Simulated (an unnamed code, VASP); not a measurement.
Two plane-wave programs on GaP

```
CELL_PARAMETERS angstrom
0.00000 2.72541 2.72541
2.72541 0.00000 2.72541
2.72541 2.72541 0.00000
ATOMIC_POSITIONS crystal
Ga 0.00000 0.00000 0.00000
P 0.25000 0.25000 0.25000
```

Alike in both runs: task single point; functional PBE; k mesh 8 × 8 × 8; non-collinear spin, spin-orbit coupling.

```csv
,VASP,unnamed code
version,VASP 6.6.1,unnamed code
potentials or method,"VASP PAW PBE potentials, release 64 (Ga_d, P)","plane waves, PAW"
plane-wave cutoff (eV),520,420
occupations,"gaussian, width 0.01 eV",fixed
valence electrons in the cell,18,18
```

|  | VASP | unnamed code | unnamed code less VASP |
| --- | --- | --- | --- |
| pressure (GPa) | 2.4 | 2.5 | +0.12 |

How long it took:

- unnamed code: 4.7 s of wall time on 2 threads of an Arm Neoverse V2, started by `dft run input.yaml --threads 2 --pin off --max-ram 4608MiB --backend cpu --events-out ev --progress --plain --runs-dir out`.

Each time is that of a single run on a host shared with other jobs, which can slow it. A run may also have computed things that aren't shown. The unnamed code was a development build.
